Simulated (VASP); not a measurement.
Wanted: the native input for a VASP 6.6.1 run.

* Task: single point
* Functional: PBEsol
* Potentials or basis: VASP PAW PBE potentials, release 64 (Si)
* Cutoff: 520 eV
* k mesh: 2 × 2 × 2
* Occupations: gaussian, width 0.05 eV
* Spin: no spin polarisation
* Dipole correction: no
* Further INCAR settings: LREAL = Auto; ALGO = Normal; EDIFF = 1e-07; NBANDS = 48

The structure of Si (a cell with a defect) lies in POSCAR:

```
Si
1.0
    0.0000000000      5.4300000000      5.4300000000
    5.4300000000      0.0000000000      5.4300000000
    5.4300000000      5.4300000000      0.0000000000
Si
17
Direct
    0.0184808024     -0.0064348424     -0.0060658798
    0.1661398096      0.1068516909      0.1074195407
    0.0014841606     -0.0100589835      0.5012472829
    0.1227194429      0.1199041719      0.6225880387
    0.0015158745      0.5007862372     -0.0096031047
    0.1226367741      0.6222295792      0.1203697343
   -0.0082183942      0.4910990982      0.4915639250
    0.1159787050      0.6152739992      0.6157474454
    0.5245799599      0.0239684347      0.0243837611
    0.6516010497      0.1512563364      0.1514836234
    0.4940673590     -0.0064726864      0.5183568837
    0.6076414891      0.1068011294      0.6659506049
    0.4939751751      0.5181118219     -0.0061963333
    0.6075380708      0.6655512200      0.1072652293
    0.4906198155      0.5008024897      0.5012948475
    0.6205882837      0.6221946830      0.6224700188
    0.7887934223      0.2883499206      0.2886511819
```

One way to write it, as run:

INCAR

```
PREC = Accurate ; ENCUT = 520
EDIFF = 1E-7 ; ISMEAR = 0
SIGMA = 0.05 ; LREAL = Auto
LASPH = True ; NELM = 100
ALGO = Normal ; ISIF = 2
LWAVE = False ; LCHARG = False
GGA = PS ; NBANDS = 48
```

KPOINTS

```
Automatic mesh
0
Gamma
  2 2 2
```

Potentials or basis: VASP PAW PBE potentials, release 64 (Si).

Command:

```bash
$ cat potpaw_PBE.64/Si/POTCAR > POTCAR
$ mpirun -np 1 vasp_std > vasp.out
```

Results of the run:

```yaml
Pressure: 2.4 GPa
Largest_force: 0.020 eV/Å
Band_gap_on_the_k_mesh: zero (band 34 reaches 6.69 eV, above the bottom of band 35 at 6.60 eV)
```

Caveat: the k points lie up to 0.50 Å⁻¹ apart; the PAW data sets were made with another functional, which shifts forces and pressure a little.

It took 5.1 min on 1 thread of Intel Xeon 8259CL, with other jobs on the host, peak memory 0.47 GiB.
